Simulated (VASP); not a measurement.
# Bi (I4/mmm) in VASP: notebook

Bi is run at these levels: r2SCAN; tasks: single point.

Everything below comes from runs of VASP 6.6.1. Logs are shortened: lines on timing, memory, paths and dates and some standing lists are left out, and cuts for length are marked.

### Step 1. The cell of the first run

Symmetry: I4/mmm, No. 139, tetragonal system. Conventional cell: a = 4.906 Å, b = 4.906 Å, c = 5.276 Å, α = 90.00°, β = 90.00°, γ = 90.00°. Bi (site symmetry 4/mmm) has 14 Bi at 4.36 to 5.28 Å within 5.7 Å.

### Step 2. Single point, r2SCAN

Contents of POSCAR:

```
Bi
1.0
   -2.4531850000      2.4531850000      2.6377770000
    2.4531850000     -2.4531850000      2.6377770000
    2.4531850000      2.4531850000     -2.6377770000
Bi
1
Direct
    0.0000000000      0.0000000000      0.0000000000
```

Contents of INCAR.step1:

```
SYSTEM = Bi
PREC = Accurate
ENCUT = 520
ISMEAR = -1
SIGMA = 0.0139
LREAL = .FALSE.
LASPH = .TRUE.
NELM = 80
NBANDS = 14
GGA = PE
ALGO = Normal
EDIFF = 1E-4
LWAVE = .TRUE.
LCHARG = .FALSE.
```

Contents of INCAR.step2:

```
SYSTEM = Bi
PREC = Accurate
ENCUT = 520
EDIFF = 1E-6
ISMEAR = -1
SIGMA = 0.0139
LREAL = .FALSE.
LASPH = .TRUE.
NELM = 80
ALGO = Normal
ISIF = 2
LWAVE = .FALSE.
LCHARG = .TRUE.
METAGGA = R2SCAN
LMIXTAU = .TRUE.
LELF = .TRUE.
LVHAR = .TRUE.
NBANDS = 14
ISTART = 1
```

Contents of KPOINTS:

```
Automatic mesh
0
G
  10 10 10
  0 0 0
```

Potentials or basis: VASP PAW PBE potentials, release 64 (Bi_d).

Run with:

```console
$ cat potpaw_PBE.64/Bi_d/POTCAR > POTCAR
$ cp INCAR.step1 INCAR
$ mpirun -np 1 vasp_std > vasp.out
$ cp INCAR.step2 INCAR
$ mpirun -np 1 vasp_std > vasp.out
```

OUTCAR:

```text
SYSTEM = Bi
   PREC = Accurate
   ENCUT = 520
   EDIFF = 1E-6
   ISMEAR = -1
   LREAL = .FALSE.
   LASPH = .TRUE.
   NELM = 80
   ISIF = 2
   METAGGA = R2SCAN
   ISTART = 1

 ion  position               nearest neighbor table
   1  0.000  0.000  0.000-

  LATTYP: Found a body centered tetragonal cell.
 ALAT       =     4.9063700000
 C/A-ratio  =     1.0752458539

  Lattice vectors:

 A1 = (  -2.4531850000,   2.4531850000,   2.6377770000)
 A2 = (   2.4531850000,  -2.4531850000,   2.6377770000)
 A3 = (   2.4531850000,   2.4531850000,  -2.6377770000)

Analysis of symmetry for initial positions (statically):
=====================================================================
 Subroutine PRICEL returns:
 Original cell was already a primitive cell.

 Routine SETGRP: Setting up the symmetry group for a
 body centered tetragonal supercell.

 Subroutine GETGRP returns: Found 16 space group operations
 (whereof 16 operations were pure point group operations)
 out of a pool of 16 trial point group operations.

The static configuration has the point symmetry D_4h.

Analysis of symmetry for dynamics (positions and initial velocities):
=====================================================================
 Subroutine PRICEL returns:
 Original cell was already a primitive cell.

 Routine SETGRP: Setting up the symmetry group for a
 body centered tetragonal supercell.

 Subroutine GETGRP returns: Found 16 space group operations
 (whereof 16 operations were pure point group operations)
 out of a pool of 16 trial point group operations.

The dynamic configuration has the point symmetry D_4h.

 Subroutine INISYM returns: Found 16 space group operations
 (whereof 16 operations are pure point group operations),
 and found     1 'primitive' translations

----------------------------------------------------------------------------------------

                                     Primitive cell

  volume of cell :      63.4978

  direct lattice vectors                    reciprocal lattice vectors
    -2.453185000  2.453185000  2.637777000     0.000000000  0.203816671  0.189553552
     2.453185000 -2.453185000  2.637777000     0.203816671  0.000000000  0.189553552
     2.453185000  2.453185000 -2.637777000     0.203816671  0.203816671  0.000000000

  length of vectors
     4.358222205  4.358222205  4.358222205     0.278337537  0.278337537  0.288240300

  position of ions in fractional coordinates (direct lattice)
     0.000000000  0.000000000  0.000000000

  ion indices of the primitive-cell ions
   primitive index   ion index
                 1           1

----------------------------------------------------------------------------------------

 KPOINTS: Automatic mesh

Automatic generation of k-mesh.
 Grid dimensions read from file:
 generate k-points for:   10   10   10

 Generating k-lattice:

  Cartesian coordinates                     Fractional coordinates (reciprocal lattice)
     0.000000000  0.020381667  0.018955355     0.100000000 -0.000000000  0.000000000
     0.020381667  0.000000000  0.018955355    -0.000000000  0.100000000  0.000000000
     0.020381667  0.020381667  0.000000000     0.000000000  0.000000000  0.100000000

  Length of vectors
     0.027833754  0.027833754  0.028824030

  Shift w.r.t. Gamma in fractional coordinates (k-lattice)
     0.000000000  0.000000000  0.000000000

 Subroutine IBZKPT returns following result:
 ===========================================

 Found    102 irreducible k-points:

 Following reciprocal coordinates:
            Coordinates               Weight
  0.000000  0.000000  0.000000      1.000000
  0.100000 -0.000000  0.000000      8.000000
  0.200000 -0.000000  0.000000      8.000000
  0.300000 -0.000000  0.000000      8.000000
  0.400000  0.000000 -0.000000      8.000000
  0.500000  0.000000  0.000000      4.000000
[... 16 lines left out ...]
  0.300000  0.300000  0.000000      8.000000
  0.400000  0.300000  0.000000     16.000000
 [... further k-points ...]
   k-points           NKPTS =    102   k-points in BZ     NKDIM =    102   number of bands    NBANDS=     14
   number of dos      NEDOS =    301   number of ions     NIONS =      1
   total plane-waves  NPLWV =  32768
   dimension x,y,z NGX =    32 NGY =   32 NGZ =   32
   dimension x,y,z NGXF=    64 NGYF=   64 NGZF=   64
   ions per type =               1
   NGX,Y,Z   is equivalent  to a cutoff of  12.21, 12.21, 12.21 a.u.
   NGXF,Y,Z  is equivalent  to a cutoff of  24.41, 24.41, 24.41 a.u.
 SYSTEM =  Bi
   PREC   = accura    normal or accurate (medium, high low for compatibility)
   ISTART =      1    job   : 0-new  1-cont  2-samecut
   ICHARG =      0    charge: 1-file 2-atom 10-const
   ISPIN  =      1    spin polarized calculation?
   LNONCOLLINEAR =      F non collinear calculations
   LSORBIT =      F    spin-orbit coupling
   LASPH  =      T    aspherical Exc in radial PAW
   ENCUT  =  520.0 eV  38.22 Ry    6.18 a.u.   8.10  8.10  8.10*2*pi/ulx,y,z
   NELM   =     80;   NELMIN=  2; NELMDL=  0     # of ELM steps
   EDIFF  = 0.1E-05   stopping-criterion for ELM
   LREAL  =      F    real-space projection
   EDIFFG = 0.1E-04   stopping-criterion for IOM
   NSW    =      0    number of steps for IOM
   IBRION =     -1    ionic relax: 0-MD 1-quasi-New 2-CG
   NFREE  =      0    steps in history (QN), initial steepest desc. (CG)
   ISIF   =      2    stress and relaxation
   ISYM   =      2    0-nonsym 1-usesym 2-fastsym
   POTIM  = 0.5000    time-step for ionic-motion
   TEBEG  =    0.0;   TEEND  =   0.0 temperature during run
   PSTRESS=    0.0 pullay stress
   NELECT =      15.0000    total number of electrons
   NUPDOWN=      -1.0000    fix difference up-down
   EMIN   =  10.00;   EMAX   =-10.00  energy-range for DOS
   EFERMI =   0.00;   METHOD = LEGACY
   ISMEAR =    -1;   SIGMA  =   0.01  broadening in eV -4-tet -1-fermi 0-gaus
   EFERMI_NEDOS =   21; number of points for ismear=-14 and -15
   IALGO  =     38    algorithm
   IMIX   =      4    mixing-type and parameters
     AMIX     =   0.40;   BMIX     =  1.00
     AMIX_MAG =   1.60;   BMIX_MAG =  1.00
  volume/ion in A,a.u.               =      63.50       428.50
  Fermi-wavevector in a.u.,A,eV,Ry     =   1.012012  1.912426 13.934658  1.024168
  Thomas-Fermi vector in A             =   2.145096
   LORBIT       =      0    0 simple, 1 ext, 2 COOP (PROOUT), +10 PAW based schemes
   METAGGA = R2SCAN    functional components
   LHFCALC =     F    Hartree Fock is set to
   AEXX    =    0.0000 exact exchange contribution
   IVDW    =     0    specifies the selected vdW correction
   LEPSILON=     F    determine dielectric tensor
   LRPA    =     F    only Hartree local field effects (RPA)
 non-spin polarized calculation
  energy-cutoff  :      520.00
  volume of cell :       63.50
 maximum number of plane-waves:      1730
   NGX = 17   NGY = 17   NGZ = 17

 number of electron      15.0000008 magnetization

 Free energy of the ion-electron system (eV)
  ---------------------------------------------------
  ext. energy  EPLUGINS =         0.00000000
  ---------------------------------------------------
  free energy    TOTEN  =       -56.78191653 eV

  energy without entropy =      -56.78097772  energy(sigma->0) =      -56.78144712

 E-fermi :   1.2609     XC(G=0):  -7.7130

 val. band max:        1.2606874371   @ k =   0.2000   0.2000   0.1000
 cond. band min:       1.2735970498   @ k =   0.4000   0.1000   0.1000
 fundamental gap:      0.0129096127
 Fermi energy:         1.2608667408

 k-point     1 :       0.0000    0.0000    0.0000
  band No.  band energies     occupation
      1     -22.3020      2.00000
      2     -22.3001      2.00000
      3     -22.3001      2.00000
      4     -22.2954      2.00000
      5     -22.2901      2.00000
      6      -9.8272      2.00000
      7       3.0026      0.00000
      8       3.0223      0.00000
      9       3.0223      0.00000
     10       5.5874      0.00000
     11      10.0824      0.00000
     12      10.0824      0.00000
     13      10.8349      0.00000
     14      11.3627      0.00000

 k-point     2 :       0.1000   -0.0000    0.0000
  band No.  band energies     occupation
      1     -22.3017      2.00000
      2     -22.2993      2.00000
      3     -22.2989      2.00000
      4     -22.2955      2.00000
      5     -22.2903      2.00000
      6      -9.7748      2.00000
      7       2.3146      0.00000
      8       2.8880      0.00000
      9       2.9985      0.00000
     10       6.2399      0.00000
     11       9.6903      0.00000
     12       9.9001      0.00000
     13      10.8366      0.00000
     14      10.8863      0.00000

 k-point     3 :       0.2000   -0.0000    0.0000
  band No.  band energies     occupation
      1     -22.3020      2.00000
      2     -22.2978      2.00000
      3     -22.2957      2.00000
      4     -22.2950      2.00000
      5     -22.2910      2.00000
      6      -9.6313      2.00000
      7       1.1401      1.99966
      8       2.5715      0.00000
      9       2.9619      0.00000
     10       6.9548      0.00000
     11       9.2878      0.00000
     12       9.4143      0.00000
     13      10.8836      0.00000
     14      11.3731      0.00000

 k-point     4 :       0.3000   -0.0000    0.0000
  band No.  band energies     occupation
      1     -22.3026      2.00000
      2     -22.2977      2.00000
      3     -22.2942      2.00000
      4     -22.2917      2.00000
      5     -22.2899      2.00000
      6      -9.4391      2.00000
      7       0.0951      2.00000
      8       2.2321      0.00000
      9       2.9140      0.00000
     10       6.8346      0.00000
     11       8.7712      0.00000
     12      10.0845      0.00000
     13      10.9586      0.00000
     14      12.3475      0.00000

 k-point     5 :       0.4000    0.0000   -0.0000
  band No.  band energies     occupation
      1     -22.3031      2.00000
      2     -22.2983      2.00000
      3     -22.2924      2.00000
      4     -22.2921      2.00000
      5     -22.2857      2.00000
      6      -9.2690      2.00000
      7      -0.6172      2.00000
      8       1.9881      0.00000
      9       2.8732      0.00000
     10       6.5361      0.00000
     11       8.4513      0.00000
[... 276 lines left out ...]
 k-point    22 :      -0.2000    0.2000    0.0000
  band No.  band energies     occupation
      1     -22.3010      2.00000
      2     -22.3002      2.00000
      3     -22.2953      2.00000
      4     -22.2937      2.00000
      5     -22.2909      2.00000
      6      -9.6172      2.00000
      7       1.1757      1.99566
      8       2.4500      0.00000
      9       2.8556      0.00000
     10       7.0802      0.00000
     11       8.7341      0.00000
     12       9.4640      0.00000
     13      10.9701      0.00000
     14      11.5947      0.00000

 k-point    23 :       0.3000    0.3000    0.0000
  band No.  band energies     occupation
      1     -22.3004      2.00000
      2     -22.2973      2.00000
      3     -22.2931      2.00000
      4     -22.2889      2.00000
      5     -22.2881      2.00000
      6      -9.1201      2.00000
      7      -0.2260      2.00000
      8       0.3768      2.00000
      9       2.3903      0.00000
     10       7.7030      0.00000
     11       9.6810      0.00000
     12       9.8864      0.00000
     13      12.6010      0.00000
     14      12.6465      0.00000

 k-point    24 :       0.4000    0.3000    0.0000
  band No.  band energies     occupation
      1     -22.3003      2.00000
      2     -22.2967      2.00000
      3     -22.2936      2.00000
      4     -22.2909      2.00000
      5     -22.2861      2.00000
      6      -9.1075      2.00000
      7      -0.2432      2.00000
      8       0.3790      2.00000
      9       2.3097      0.00000
     10       7.4996      0.00000
     11       9.3762      0.00000
     12      10.5522      0.00000
     13      12.0058      0.00000
     14      12.8720      0.00000

 [... further k-points ...]
[... 5 lines left out ...]
  --------------------------------------------------------------------------------------
  -------------------------------------------------------------------------------------
  Total       -2.8733297     -2.8733297     -3.0474663      0.0000000      0.0000000      0.0000000
  in kB      -72.4998946    -72.4998946    -76.8937106      0.0000000      0.0000000      0.0000000
  external PRESSURE =     -73.9644999 kB  Pullay stress =       0.0000000 kB

 VOLUME and BASIS-vectors are now :
 -----------------------------------------------------------------------------
  energy-cutoff  :      520.00
  volume of cell :       63.50
      direct lattice vectors                 reciprocal lattice vectors
    -2.453185000  2.453185000  2.637777000     0.000000000  0.203816671  0.189553552
     2.453185000 -2.453185000  2.637777000     0.203816671  0.000000000  0.189553552
     2.453185000  2.453185000 -2.637777000     0.203816671  0.203816671  0.000000000

 POSITION                                       TOTAL-FORCE (eV/Angst)
 -----------------------------------------------------------------------------------
      0.00000      0.00000      0.00000         0.000000      0.000000     -0.000000
 -----------------------------------------------------------------------------------
    total drift:                                0.000000     -0.000000     -0.000000

  FREE ENERGIE OF THE ION-ELECTRON SYSTEM (eV)
  ---------------------------------------------------
  free  energy   TOTEN  =       -56.7819165291 eV

  energy  without entropy=      -56.7809777155  energy(sigma->0) =      -56.78144712
```

It took 2.9 min on 1 thread of Intel Xeon Platinum 8488C (Sapphire Rapids), shared host; peak memory 0.23 GiB.

What came out:

- Free energy: -56.7819 eV
- Pressure: -7.4 GPa
- Band gap on the k mesh: zero (an odd number of electrons rules out a gap without spin polarisation)

Stress tensor (GPa, compression positive):
```
-7.25  0.00  0.00
 0.00 -7.25  0.00
 0.00  0.00 -7.69
```

Caveat: the cell stands under tension; the PAW data sets were made with another functional, which shifts forces and pressure a little; spin-orbit coupling is left out, which moves the levels of the heavy elements.

### Step 3. Single point, r2SCAN

POSCAR is that of step 2.

Contents of INCAR.step1:

```
PREC     = Accurate       # precision mode
ENCUT    = 550            # plane-wave cutoff, eV
ISMEAR   = -1             # smearing method
SIGMA    = 0.0139         # smearing width, eV
LREAL    = F              # projectors in reciprocal space
LASPH    = T              # aspherical terms in the spheres
NELM     = 120            # most SCF steps
NBANDS   = 14             # bands
GGA      = PE             # functional
ALGO     = Normal         # electronic algorithm
EDIFF    = 1E-5           # SCF threshold, eV
LWAVE    = T              # write WAVECAR
LCHARG   = F              # write CHGCAR
GGA_COMPAT= F
```

Contents of INCAR.step2:

```
PREC     = Accurate       # precision mode
ENCUT    = 550            # plane-wave cutoff, eV
EDIFF    = 1E-6           # SCF threshold, eV
ISMEAR   = -1             # smearing method
SIGMA    = 0.0139         # smearing width, eV
LREAL    = F              # projectors in reciprocal space
LASPH    = T              # aspherical terms in the spheres
NELM     = 120            # most SCF steps
ALGO     = Normal         # electronic algorithm
ISIF     = 2              # what is computed and relaxed
LWAVE    = F              # write WAVECAR
LCHARG   = T              # write CHGCAR
METAGGA  = R2SCAN         # meta-GGA
LMIXTAU  = T            
LELF     = T              # ELF
LVHAR    = T            
NBANDS   = 14             # bands
ISTART   = 1            
GGA_COMPAT= F
```

Contents of KPOINTS:

```
Automatic mesh
0
Gamma
  5 5 5
```

Potentials or basis: VASP PAW PBE potentials, release 64 (Bi_d).

Run with:

```console
$ cat potpaw_PBE.64/Bi_d/POTCAR > POTCAR
$ cp INCAR.step1 INCAR
$ mpirun -np 1 vasp_std > vasp.out
$ cp INCAR.step2 INCAR
$ mpirun -np 1 vasp_std > vasp.out
```

Run time: 2 min. Hardware: 1 thread of Intel Xeon 8481C, shared host; peak memory 0.21 GiB.

Results (log left out):

```
Free energy            : -56.7404 eV
Pressure               : -7.2 GPa
Band gap on the k mesh : zero (an odd number of electrons rules out a gap without spin polarisation)
```

Stress tensor (GPa, compression positive):
```
-7.45  0.00  0.00
 0.00 -7.45  0.00
 0.00  0.00 -6.71
```

Levels at points of the mesh, in eV from the Fermi level:
| k point | band 3 | band 4 | band 5 | band 6 | band 7 | band 8 | band 9 | band 10 | band 11 | band 12 |
| --- | --- | --- | --- | --- | --- | --- | --- | --- | --- | --- |
| (0.00, 0.00, 0.00) | -23.52 | -23.52 | -23.51 | -11.06 | 1.77 | 1.78 | 1.78 | 4.35 | 8.87 | 8.87 |

Caveat: the cell stands under tension; the PAW data sets were made with another functional, which shifts forces and pressure a little; spin-orbit coupling is left out, which moves the levels of the heavy elements.

The gap in the log of VASP goes by the Fermi energy; the results here count the filled bands.